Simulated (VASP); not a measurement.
# BAs (F-43m) in VASP: further runs, part 2 of 2

VASP 6.6.1. Earlier steps stand in the parts before.

## Step 5: Elastic constants, PBE

This run uses another cell than the first one, of 13.25 Å³/atom.

File INCAR:

```
SYSTEM = BAs
ALGO     = Normal         ! electronic algorithm
EDIFF    = 1E-8           ! SCF threshold, eV
ENCUT    = 600            ! plane-wave cutoff, eV
GGA      = PE             ! functional
IBRION   = 6              ! ionic algorithm
ISIF     = 3              ! what is computed and relaxed
ISMEAR   = 0              ! smearing method
LASPH    = .True.         ! aspherical terms in the spheres
LCHARG   = .False.        ! write CHGCAR
LREAL    = .False.        ! projectors in reciprocal space
LWAVE    = .False.        ! write WAVECAR
NELM     = 100            ! most SCF steps
NFREE    = 2            
NSW      = 1              ! ionic steps
POTIM    = 0.015          ! step
PREC     = Accurate       ! precision mode
SIGMA    = 0.01           ! smearing width, eV
```

File KPOINTS:

```
k-points
0
Gamma
  10 10 10
  0 0 0
```

File POSCAR:

```
BAs
1.0
    0.0000000000      2.3662963512      2.3662963512
    2.3662963512      0.0000000000      2.3662963512
    2.3662963512      2.3662963512      0.0000000000
B As
1 1
Direct
    0.0000000000      0.0000000000      0.0000000000
    0.7500000000      0.7500000000      0.7500000000
```

Potentials or basis: VASP PAW PBE potentials, release 64 (B, As).

Launch:

```
cat potpaw_PBE.64/B/POTCAR potpaw_PBE.64/As/POTCAR > POTCAR
mpirun -np 1 vasp_std > vasp.out
```

OUTCAR:

```text
SYSTEM = BAs
   EDIFF = 1E-8
   ENCUT = 600
   GGA = PE
   IBRION = 6
   ISIF = 3
   ISMEAR = 0
   LASPH = .True.
   LREAL = .False.
   NELM = 100
   NFREE = 2
   NSW = 1
   POTIM = 0.015
   PREC = Accurate

 ion  position               nearest neighbor table
   1  0.000  0.000  0.000-   2 2.05   2 2.05   2 2.05   2 2.05
   2  0.750  0.750  0.750-   1 2.05   1 2.05   1 2.05   1 2.05

  LATTYP: Found a face centered cubic cell.
 ALAT       =     4.7325927024

  Lattice vectors:

 A1 = (   0.0000000000,   2.3662963512,   2.3662963512)
 A2 = (   2.3662963512,   0.0000000000,   2.3662963512)
 A3 = (   2.3662963512,   2.3662963512,   0.0000000000)

Analysis of symmetry for initial positions (statically):
=====================================================================
 Subroutine PRICEL returns:
 Original cell was already a primitive cell.

 Routine SETGRP: Setting up the symmetry group for a
 face centered cubic supercell.

 Subroutine GETGRP returns: Found 24 space group operations
 (whereof 24 operations were pure point group operations)
 out of a pool of 48 trial point group operations.

The static configuration has the point symmetry T_d .

Analysis of symmetry for dynamics (positions and initial velocities):
[... 630 lines left out ...]
  -------------------------------------------------------------------------------------
  Total        1.2818980      1.2859111      1.2859111      0.0000000     -0.1333679      0.0000000
  in kB       77.5044501     77.7470906     77.7470906      0.0000000     -8.0635168      0.0000000
  external PRESSURE =      77.6662104 kB  Pullay stress =       0.0000000 kB
[... 17 lines left out ...]
  FREE ENERGIE OF THE ION-ELECTRON SYSTEM (eV)
  ---------------------------------------------------
  free  energy   TOTEN  =       -11.3791483488 eV

  energy  without entropy=      -11.3791483488  energy(sigma->0) =      -11.37914835

 INTERNAL STRAIN TENSORS FROM STRAINED CELLS
 ============================================

 INTERNAL STRAIN TENSOR FOR ION    1 for displacements in x,y,z  (eV/Angst):
          X           Y           Z          XY          YZ          ZX
  --------------------------------------------------------------------------------
  x     0.00000    -0.00000    -0.00000    -0.00000    -8.87922     0.00000
  y     0.00000    -0.00000    -0.00000    -0.00000     0.00000    -8.87920
  z     0.00000    -0.00000     0.00000    -8.87914     0.00000    -0.00000

 INTERNAL STRAIN TENSORS FROM DISPLACED ATOMS
 ============================================

 INTERNAL STRAIN TENSOR FOR ION    1 for displacements in x,y,z  (eV/Angst):
          X           Y           Z          XY          YZ          ZX
  --------------------------------------------------------------------------------
  x    -0.00000     0.00000     0.00000     0.00000    -8.88529     0.00000
  y     0.00000    -0.00000     0.00000     0.00000     0.00000    -8.88529
  z     0.00000     0.00000    -0.00000    -8.88529     0.00000     0.00000

 INTERNAL STRAIN TENSOR FOR ION    2 for displacements in x,y,z  (eV/Angst):
          X           Y           Z          XY          YZ          ZX
  --------------------------------------------------------------------------------
  x     0.00000    -0.00000    -0.00000     0.00000     8.88870     0.00000
  y    -0.00000     0.00000    -0.00000     0.00000     0.00000     8.88870
  z    -0.00000    -0.00000     0.00000     8.88870     0.00000     0.00000

 Eigenvectors and eigenvalues of the dynamical matrix
 ----------------------------------------------------

   1 f  =   21.454858 THz   134.804850 2PiTHz  715.657039 cm-1    88.730124 meV
             X         Y         Z           dx          dy          dz
      0.000000  0.000000  0.000000    -0.000000   -0.934821    0.000000
      3.549445  3.549445  3.549445     0.000000    0.355118    0.000000
[... 21 lines left out ...]
   6 f/i=    0.000269 THz     0.001692 2PiTHz    0.008984 cm-1     0.001114 meV
             X         Y         Z           dx          dy          dz
      0.000000  0.000000  0.000000     0.036570    0.289984    0.201696
      3.549445  3.549445  3.549445     0.096267    0.763359    0.530948

--------------------------------------------------------------------------------------------------------

 ELASTIC MODULI CONTR FROM IONIC RELAXATION (kBar)
 Direction    XX          YY          ZZ          XY          YZ          ZX
 --------------------------------------------------------------------------------
 XX          -0.0000      0.0000      0.0000      0.0000     -0.0000      0.0000
 YY           0.0000     -0.0000     -0.0000      0.0000      0.0000     -0.0000
 ZZ           0.0000     -0.0000     -0.0000     -0.0000      0.0000      0.0000
 XY           0.0000      0.0000     -0.0000   -268.3452      0.0000      0.0000
 YZ          -0.0000      0.0000      0.0000      0.0000   -268.3452      0.0000
 ZX           0.0000     -0.0000      0.0000      0.0000      0.0000   -268.3452
 --------------------------------------------------------------------------------

 TOTAL ELASTIC MODULI (kBar)
 Direction    XX          YY          ZZ          XY          YZ          ZX
 --------------------------------------------------------------------------------
 XX        2960.2130    850.8576    850.8576      0.0000      0.0000      0.0000
 YY         850.8576   2960.2130    850.8576      0.0000      0.0000     -0.0000
 ZZ         850.8576    850.8576   2960.2130      0.0000      0.0000      0.0000
 XY           0.0000      0.0000      0.0000   1591.3247      0.0000      0.0000
 YZ           0.0000      0.0000      0.0000      0.0000   1591.3247      0.0000
 ZX           0.0000     -0.0000      0.0000      0.0000      0.0000   1591.3247
 --------------------------------------------------------------------------------
```

Wall time 11 min (1 thread of Intel Xeon 8259CL, shared host); peak memory 0.29 GiB.

What came out:

* Elastic constants C11, C12, C44: 304, 93, 159 GPa
* Voigt bulk modulus: 163 GPa
* Highest phonon frequency at Γ, LO-TO splitting left out: 716 cm⁻¹

Phonon frequencies in cm⁻¹ (negative: imaginary):
| q point | frequencies |
| --- | --- |
| (0.000, 0.000, 0.000) | 0 0 0 716 716 716 |

Elastic tensor in Voigt notation (GPa, in the Cartesian axes of the cell as first typed):
```
304  93  93   0   0   0
 93 304  93   0   0   0
 93  93 304   0   0   0
  0   0   0 159   0   0
  0   0   0   0 159   0
  0   0   0   0   0 159
```

Clamped-ion elastic tensor (GPa):
```
304  93  93   0   0   0
 93 304  93   0   0   0
 93  93 304   0   0   0
  0   0   0 186   0   0
  0   0   0   0 186   0
  0   0   0   0   0 186
```

On the elastic constants: the cell is under a pressure of 7.8 GPa, the mean of the first three numbers on OUTCAR's first "in kB" line. That line isn't among those quoted here. VASP's IBRION = 6 tables leave the pressure out of the nine constants of the upper-left block (C11, C12, …, C33). This is a convention, and it matters only for a stressed cell: the moduli and the test of stability need the slopes of stress against strain, which include it. So 7.8 GPa was added to those nine, and the others, such as C44, are unchanged. That makes C11 304 GPa in place of 296, and the Voigt bulk modulus 163 GPa in place of 155. The table in the OUTCAR excerpt is as VASP printed it.

Caveat: the cell is under stress, which shifts elastic constants.
